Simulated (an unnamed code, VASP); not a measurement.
Al2Ru in VASP and in the unnamed code

INCAR

```
SYSTEM = Al2Ru
PREC = Accurate
ENCUT = 520
EDIFF = 1E-7
ISMEAR = 0
SIGMA = 0.03
LREAL = .FALSE.
LASPH = .TRUE.
NELM = 80
ALGO = Fast
ISIF = 2
LWAVE = .FALSE.
LCHARG = .FALSE.
NBANDS = 29
```

The input KPOINTS:

```
Automatic mesh
0
G
  10 10 10
  0 0 0
```

File POSCAR:

```
Al2Ru
1.0
    0.0000000000      4.0244022200      4.4243289035
    2.3007221543      0.0000000000      4.4243289035
    2.3007221543      4.0244022200      0.0000000000
Al Ru
4 2
Direct
    0.0788992938      0.4211007062      0.0788992938
    0.4211007062      0.0788992938      0.4211007062
    0.1711007062      0.8288992938      0.1711007062
    0.8288992938      0.1711007062      0.8288992938
    0.7500000000      0.7500000000      0.7500000000
    0.5000000000      0.5000000000      0.5000000000
```

Input for the unnamed code:

```yaml
crystal:
  lattice:
    - [0.0, 4.02440222, 4.4243289035]
    - [2.3007221543, 0.0, 4.4243289035]
    - [2.3007221543, 4.02440222, 0.0]
  atoms:
    - { symbol: Al, position: [0.0788992938, 0.4211007062, 0.0788992938] }
    - { symbol: Al, position: [0.4211007062, 0.0788992938, 0.4211007062] }
    - { symbol: Al, position: [0.1711007062, 0.8288992938, 0.1711007062] }
    - { symbol: Al, position: [0.8288992938, 0.1711007062, 0.8288992938] }
    - { symbol: Ru, position: [0.75, 0.75, 0.75] }
    - { symbol: Ru, position: [0.5, 0.5, 0.5] }
basis:
  ecutwfc: 420
kpoints:
  mp_grid: { grid: [10, 10, 10] }
hamiltonian:
  xc: lda
  pseudopotentials: { kind: paw, paw: { folder: soft_1 } }
scf:
  occupations: { method: gaussian, width: 0.03 }
output:
  forces: true
  stress: true
  eigenvalues: true
```

Change from the starting cell: volume 13.655 Å^3 an atom, stretch along a over the lengths across it, relative to the relaxed cell 0.9703.

Alike in both runs: task single point; functional LDA; k mesh 10 × 10 × 10; occupations gaussian, width 0.03 eV; no spin polarisation.

|  | VASP | unnamed code |
| --- | --- | --- |
| version | VASP 6.6.1 | unnamed code |
| potentials or method | VASP PAW LDA potentials, release 64 (Al, Ru_pv) | scalar-relativistic, plane waves, PAW |
| plane-wave cutoff (eV) | 520 | 420 |
| valence electrons in the cell | 40 | 44 |

|  | VASP | unnamed code | unnamed code less VASP |
| --- | --- | --- | --- |
| gap on the k mesh at the Fermi level (eV) | none | none | - |
| pressure (GPa) | -3.0 | -3.4 | -0.45 |
| traceless stress, the component that is largest in VASP (GPa) | 5.56 | 5.54 | -0.018 |
| rms of the force components (eV/Å) | 0.049 | 0.047 | -0.0020 |

The unnamed code warns that its potentials were made for another functional, while VASP's fit it. LDA's correlation is that of Perdew and Zunger in VASP and of Perdew and Wang (1992) in the unnamed code. Atom by atom the forces differ by 0.002 eV/Å (rms over components). A gap of «none» marks a metal or a gap that the smearing closes. VASP's potentials hold 40 valence electrons a cell and the unnamed code's 44, so a difference there can come from the potentials and not from the codes.

Cost of the runs:

- unnamed code: 11 s of wall time on 4 threads of an Arm Neoverse N1, started by `dft run input.yaml --threads 4 --pin off --max-ram 8192MiB --backend cpu --events-out ev --progress --plain --runs-dir out`.

Each time is that of a single run on a shared host, so it is rough. A time includes anything else that the run computed. The unnamed code was a development build.
